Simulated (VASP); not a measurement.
# CoC2S2N2 (P1) in VASP: single point with r2SCAN

Aim: the single point of CoC2S2N2 with r2SCAN.

Program: VASP 6.6.1. These are calculated values, not measurements. Logs are shortened: lines on timing, memory, paths and dates and some standing lists are left out, and cuts for length are marked.

## 1. The cell of the first run

The typed cell holds 7 atoms: a = 3.626 Å, b = 5.561 Å, c = 6.060 Å, α = 75.73°, β = 87.98°, γ = 108.48°.

## 2. Single point, r2SCAN

The input, POSCAR:

```
CoC2S2N2
1.0
    0.0175790000      3.6253190000     -0.0616260000
    5.2651300000     -1.7875110000      0.0666620000
    1.6874280000      0.1060910000     -5.8196490000
Co N C S
1 2 2 2
Direct
    0.9896430000      0.0022390000      0.9995870000
    0.8719560000      0.7243230000      0.8317900000
    0.1357250000      0.2657970000      0.1654050000
    0.7633130000      0.5292300000      0.7759380000
    0.2422930000      0.4757080000      0.2159010000
    0.6297180000      0.2468030000      0.7393000000
    0.3705480000      0.7608510000      0.2572030000
```

The input, INCAR.step1:

```
  PREC = Accurate
  ENCUT = 520
  ISMEAR = -1
  SIGMA = 0.0143
  LREAL = F
  LASPH = T
  NELM = 100
  NBANDS = 28
  GGA = PE
  ALGO = Normal
  EDIFF = 1E-4
  LWAVE = T
  LCHARG = F
```

The input, INCAR.step2:

```
  PREC = Accurate
  ENCUT = 520
  EDIFF = 1E-6
  ISMEAR = -1
  SIGMA = 0.0143
  LREAL = F
  LASPH = T
  NELM = 100
  ALGO = Normal
  ISIF = 2
  LWAVE = F
  LCHARG = F
  METAGGA = R2SCAN
  LMIXTAU = T
  NBANDS = 28
  ISTART = 1
```

The input, KPOINTS:

```
Automatic mesh
0
Gamma
  5 4 3
  0.5 0 0.5
```

Potentials or basis: VASP PAW PBE potentials, release 64 (Co, N, C, S).

The run is started by

```bash
cat potpaw_PBE.64/Co/POTCAR potpaw_PBE.64/N/POTCAR potpaw_PBE.64/C/POTCAR potpaw_PBE.64/S/POTCAR > POTCAR
cp INCAR.step1 INCAR
mpirun -np 1 vasp_std > vasp.out
cp INCAR.step2 INCAR
mpirun -np 1 vasp_std > vasp.out
```

OUTCAR:

```text
PREC = Accurate
   ENCUT = 520
   EDIFF = 1E-6
   ISMEAR = -1
   LREAL = F
   LASPH = T
   NELM = 100
   ISIF = 2
   METAGGA = R2SCAN
   ISTART = 1

 ion  position               nearest neighbor table
   1  0.990  0.002  1.000-   3 1.93   2 2.00   7 2.47   6 2.50   6 2.53   7 2.54
   2  0.872  0.724  0.832-   4 1.17   1 2.00
   3  0.136  0.266  0.165-   5 1.23   1 1.93
   4  0.763  0.529  0.776-   2 1.17   6 1.56
   5  0.242  0.476  0.216-   3 1.23   7 1.59
   6  0.630  0.247  0.739-   4 1.56   1 2.50   1 2.53
   7  0.371  0.761  0.257-   5 1.59   1 2.47   1 2.54

  LATTYP: Found a triclinic cell.
 ALAT       =     8.6581430528
 B/A-ratio  =     0.8791683164
 C/A-ratio  =     1.4470192411
 COS(alpha) =     0.0020624165
 COS(beta)  =     0.6718480072
 COS(gamma) =     0.7296697227

  Lattice vectors:

 A1 = (   3.6128600000,   5.3570360000,   5.7630590000)
 A2 = (   5.3002880000,   5.4631270000,  -0.0565900000)
 A3 = (  -3.3572770000,   3.4131370000,  11.5776720000)

Analysis of symmetry for initial positions (statically):
=====================================================================
 Subroutine PRICEL returns:
 Original cell was already a primitive cell.

 Routine SETGRP: Setting up the symmetry group for a
 triclinic supercell.

 Subroutine GETGRP returns: Found  1 space group operations
 (whereof  1 operations were pure point group operations)
 out of a pool of  2 trial point group operations.

The static configuration has the point symmetry C_1 .

Analysis of symmetry for dynamics (positions and initial velocities):
=====================================================================
 Subroutine PRICEL returns:
 Original cell was already a primitive cell.

 Routine SETGRP: Setting up the symmetry group for a
 triclinic supercell.

 Subroutine GETGRP returns: Found  1 space group operations
 (whereof  1 operations were pure point group operations)
 out of a pool of  2 trial point group operations.

The dynamic configuration has the point symmetry C_1 .

 Subroutine INISYM returns: Found  1 space group operations
 (whereof  1 operations are pure point group operations),
 and found     1 'primitive' translations

----------------------------------------------------------------------------------------

                                     Primitive cell

  volume of cell :     111.4544

  direct lattice vectors                    reciprocal lattice vectors
     0.017579000  3.625319000 -0.061626000     0.093272358  0.275930755  0.032074814
     5.265130000 -1.787511000  0.066662000     0.189239247  0.000015126  0.054870871
     1.687428000  0.106091000 -5.819649000     0.001179979 -0.002921740 -0.171542792

  length of vectors
     3.625885359  5.560686407  6.060279122     0.293029534  0.197033767  0.171571730

  position of ions in fractional coordinates (direct lattice)
     0.989643000  0.002239000  0.999587000
     0.871956000  0.724323000  0.831790000
     0.135725000  0.265797000  0.165405000
     0.763313000  0.529230000  0.775938000
     0.242293000  0.475708000  0.215901000
     0.629718000  0.246803000  0.739300000
     0.370548000  0.760851000  0.257203000

  ion indices of the primitive-cell ions
   primitive index   ion index
                 1           1
                 2           2
                 3           3
                 4           4
                 5           5
                 6           6
                 7           7

----------------------------------------------------------------------------------------

 KPOINTS: Automatic mesh

Automatic generation of k-mesh.
 Grid dimensions read from file:
 generate k-points for:    5    4    3

 Generating k-lattice:

  Cartesian coordinates                     Fractional coordinates (reciprocal lattice)
     0.018654472  0.055186151  0.006414963     0.200000000  0.000000000  0.000000000
     0.047309812  0.000003781  0.013717718     0.000000000  0.250000000  0.000000000
     0.000393326 -0.000973913 -0.057180931     0.000000000  0.000000000  0.333333333

  Length of vectors
     0.058605907  0.049258442  0.057190577

  Shift w.r.t. Gamma in fractional coordinates (k-lattice)
     0.500000000  0.000000000  0.500000000

 Subroutine IBZKPT returns following result:
 ===========================================

 Found     31 irreducible k-points:

 Following reciprocal coordinates:
            Coordinates               Weight
  0.100000 -0.000000  0.166667      2.000000
  0.300000 -0.000000  0.166667      2.000000
  0.500000 -0.000000  0.166667      2.000000
 -0.300000  0.000000  0.166667      2.000000
 -0.100000  0.000000  0.166667      2.000000
  0.100000  0.250000  0.166667      2.000000
[... 16 lines left out ...]
  0.500000 -0.000000  0.500000      1.000000
  0.100000  0.250000  0.500000      2.000000
 [... further k-points ...]
   k-points           NKPTS =     31   k-points in BZ     NKDIM =     31   number of bands    NBANDS=     28
   number of dos      NEDOS =    301   number of ions     NIONS =      7
   total plane-waves  NPLWV =  56448
   dimension x,y,z NGX =    28 NGY =   42 NGZ =   48
   dimension x,y,z NGXF=    56 NGYF=   84 NGZF=   96
   ions per type =               1   2   2   2
   NGX,Y,Z   is equivalent  to a cutoff of  12.84, 12.56, 13.17 a.u.
   NGXF,Y,Z  is equivalent  to a cutoff of  25.68, 25.11, 26.33 a.u.
 SYSTEM =  unknown system
   PREC   = accura    normal or accurate (medium, high low for compatibility)
   ISTART =      1    job   : 0-new  1-cont  2-samecut
   ICHARG =      0    charge: 1-file 2-atom 10-const
   ISPIN  =      1    spin polarized calculation?
   LNONCOLLINEAR =      F non collinear calculations
   LSORBIT =      F    spin-orbit coupling
   LASPH  =      T    aspherical Exc in radial PAW
   ENCUT  =  520.0 eV  38.22 Ry    6.18 a.u.   6.74 10.34 11.27*2*pi/ulx,y,z
   NELM   =    100;   NELMIN=  2; NELMDL=  0     # of ELM steps
   EDIFF  = 0.1E-05   stopping-criterion for ELM
   LREAL  =      F    real-space projection
   EDIFFG = 0.1E-04   stopping-criterion for IOM
   NSW    =      0    number of steps for IOM
   IBRION =     -1    ionic relax: 0-MD 1-quasi-New 2-CG
   NFREE  =      0    steps in history (QN), initial steepest desc. (CG)
   ISIF   =      2    stress and relaxation
   ISYM   =      2    0-nonsym 1-usesym 2-fastsym
   POTIM  = 0.5000    time-step for ionic-motion
   TEBEG  =    0.0;   TEEND  =   0.0 temperature during run
   PSTRESS=    0.0 pullay stress
   NELECT =      39.0000    total number of electrons
   NUPDOWN=      -1.0000    fix difference up-down
   EMIN   =  10.00;   EMAX   =-10.00  energy-range for DOS
   EFERMI =   0.00;   METHOD = LEGACY
   ISMEAR =    -1;   SIGMA  =   0.01  broadening in eV -4-tet -1-fermi 0-gaus
   EFERMI_NEDOS =   21; number of points for ismear=-14 and -15
   IALGO  =     38    algorithm
   IMIX   =      4    mixing-type and parameters
     AMIX     =   0.40;   BMIX     =  1.00
     AMIX_MAG =   1.60;   BMIX_MAG =  1.00
  volume/ion in A,a.u.               =      15.92       107.45
  Fermi-wavevector in a.u.,A,eV,Ry     =   1.153623  2.180032 18.107264  1.330846
  Thomas-Fermi vector in A             =   2.290266
   LORBIT       =      0    0 simple, 1 ext, 2 COOP (PROOUT), +10 PAW based schemes
   METAGGA = R2SCAN    functional components
   LHFCALC =     F    Hartree Fock is set to
   AEXX    =    0.0000 exact exchange contribution
   IVDW    =     0    specifies the selected vdW correction
   LEPSILON=     F    determine dielectric tensor
   LRPA    =     F    only Hartree local field effects (RPA)
 non-spin polarized calculation
  energy-cutoff  :      520.00
  volume of cell :      111.45
 maximum number of plane-waves:      3014
   NGX = 13   NGY = 21   NGZ = 23

 number of electron      39.0000003 magnetization

 Free energy of the ion-electron system (eV)
  ---------------------------------------------------
  ext. energy  EPLUGINS =         0.00000000
  ---------------------------------------------------
  free energy    TOTEN  =       -65.41291496 eV

  energy without entropy =      -65.40621670  energy(sigma->0) =      -65.40956583

 E-fermi :   3.1408     XC(G=0):  -9.6140

 val. band max:        3.1313582111   @ k =  -0.1000   0.2500   0.1667
 cond. band min:       3.1505563449   @ k =   0.1000  -0.2500   0.1667
 fundamental gap:      0.0191981338
 Fermi energy:         3.1407638404

 k-point     1 :       0.1000   -0.0000    0.1667
  band No.  band energies     occupation
      1     -17.2929      2.00000
      2     -16.5495      2.00000
      3     -13.5000      2.00000
      4     -13.3084      2.00000
      5      -6.8551      2.00000
      6      -5.9667      2.00000
[... 20 lines left out ...]
     27       8.5302      0.00000
     28       9.3368      0.00000

 k-point     2 :       0.3000   -0.0000    0.1667
  band No.  band energies     occupation
      1     -17.1839      2.00000
      2     -16.5360      2.00000
      3     -13.4276      2.00000
      4     -13.2564      2.00000
      5      -6.4027      2.00000
      6      -5.7123      2.00000
[... 20 lines left out ...]
     27       8.9970      0.00000
     28       9.8261      0.00000

 k-point     3 :       0.5000   -0.0000    0.1667
  band No.  band energies     occupation
      1     -17.1090      2.00000
      2     -16.5341      2.00000
      3     -13.3617      2.00000
      4     -13.2435      2.00000
      5      -5.9772      2.00000
      6      -5.5822      2.00000
[... 20 lines left out ...]
     27       9.2715      0.00000
     28      10.0006      0.00000

 k-point     4 :      -0.3000    0.0000    0.1667
  band No.  band energies     occupation
      1     -17.1800      2.00000
      2     -16.5398      2.00000
      3     -13.4137      2.00000
      4     -13.2760      2.00000
      5      -6.4254      2.00000
      6      -5.6650      2.00000
[... 20 lines left out ...]
     27       9.1011      0.00000
     28      10.2977      0.00000

 k-point     5 :      -0.1000    0.0000    0.1667
  band No.  band energies     occupation
      1     -17.2905      2.00000
      2     -16.5519      2.00000
      3     -13.4860      2.00000
      4     -13.3266      2.00000
      5      -6.8576      2.00000
      6      -5.9473      2.00000
[... 20 lines left out ...]
     27       8.5371      0.00000
     28       9.4303      0.00000

 k-point     6 :       0.1000    0.2500    0.1667
  band No.  band energies     occupation
      1     -17.2557      2.00000
      2     -16.5330      2.00000
      3     -13.6646      2.00000
      4     -13.3335      2.00000
      5      -6.1888      2.00000
      6      -5.7391      2.00000
[... 463 lines left out ...]
      5      -6.8632      2.00000
      6      -5.9538      2.00000
[... 20 lines left out ...]
     27       8.7170      0.00000
     28       9.5449      0.00000

 k-point    22 :       0.3000    0.0000    0.5000
  band No.  band energies     occupation
      1     -17.1732      2.00000
      2     -16.5457      2.00000
      3     -13.4561      2.00000
      4     -13.2338      2.00000
      5      -6.4316      2.00000
      6      -5.6847      2.00000
[... 20 lines left out ...]
     27       9.2104      0.00000
     28      10.3558      0.00000

 k-point    23 :       0.5000   -0.0000    0.5000
  band No.  band energies     occupation
      1     -17.1086      2.00000
      2     -16.5330      2.00000
      3     -13.3638      2.00000
      4     -13.2406      2.00000
      5      -5.9950      2.00000
      6      -5.5416      2.00000
[... 20 lines left out ...]
     27       9.4514      0.00000
     28      10.0045      0.00000

 k-point    24 :       0.1000    0.2500    0.5000
  band No.  band energies     occupation
      1     -17.2381      2.00000
      2     -16.5495      2.00000
      3     -13.7257      2.00000
      4     -13.2810      2.00000
      5      -6.2246      2.00000
      6      -5.6482      2.00000
[... 20 lines left out ...]
     27       8.8554      0.00000
     28       9.7941      0.00000

 [... further k-points ...]

------------------------ aborting loop because EDIFF is reached ----------------------------------------

  FORCE on cell =-STRESS in cart. coord.  units (eV):
  Direction    XX          YY          ZZ          XY          YZ          ZX
  --------------------------------------------------------------------------------------
  -------------------------------------------------------------------------------------
  Total       -3.6249303     -2.0601066     -2.5679823     -0.3578454      0.2621958      1.1773245
  in kB      -52.1090354    -29.6144093    -36.9152150     -5.1440924      3.7691121     16.9242547
  external PRESSURE =     -39.5462199 kB  Pullay stress =       0.0000000 kB

 VOLUME and BASIS-vectors are now :
 -----------------------------------------------------------------------------
  energy-cutoff  :      520.00
  volume of cell :      111.45
      direct lattice vectors                 reciprocal lattice vectors
     0.017579000  3.625319000 -0.061626000     0.093272358  0.275930755  0.032074814
     5.265130000 -1.787511000  0.066662000     0.189239247  0.000015126  0.054870871
     1.687428000  0.106091000 -5.819649000     0.001179979 -0.002921740 -0.171542792

 POSITION                                       TOTAL-FORCE (eV/Angst)
 -----------------------------------------------------------------------------------
      1.71592      3.68982     -5.87808        -0.220865      0.310692      0.121989
      5.23257      1.95463     -4.84618         1.961430     -0.190118     -0.382448
      1.68095      0.03448     -0.95324         3.633824     -0.082989     -0.859220
      4.10922      1.90357     -4.52745         2.290026      0.157686     -0.993632
      2.87324      0.05096     -1.23969        -6.129876     -0.182504      1.789550
      2.55804      1.92020     -4.32482        -3.337332     -0.098781      0.213729
      4.44650      0.01061     -1.46895         1.802792      0.086013      0.110032
 -----------------------------------------------------------------------------------
    total drift:                               -0.003954      0.000007      0.000689

  FREE ENERGIE OF THE ION-ELECTRON SYSTEM (eV)
  ---------------------------------------------------
  free  energy   TOTEN  =       -65.4129149559 eV

  energy  without entropy=      -65.4062167038  energy(sigma->0) =      -65.40956583
```

Wall time 2.8 min (1 thread of Intel Xeon 6975P-C (Granite Rapids), shared host); peak memory 0.29 GiB.

Results:

```yaml
Free_energy: -65.4129 eV
Pressure: -4.0 GPa
Largest_force: 6.388 eV/Å
Band_gap_on_the_k_mesh: zero (an odd number of electrons rules out a gap without spin polarisation)
```

Forces in eV/Å, atoms in the order of the input:
```
Co  -0.221  0.311  0.122
N    1.961 -0.190 -0.382
N    3.634 -0.083 -0.859
C    2.290  0.158 -0.994
C   -6.130 -0.183  1.790
S   -3.337 -0.099  0.214
S    1.803  0.086  0.110
```

Stress tensor (GPa, compression positive):
```
-5.21 -0.51  1.69
-0.51 -2.96  0.38
 1.69  0.38 -3.69
```

Caveat: the k points lie up to 0.37 Å⁻¹ apart, too coarse for converged energies and pressures of a metal; the PAW data sets were made with another functional, which shifts forces and pressure a little; the run has no spin polarisation.
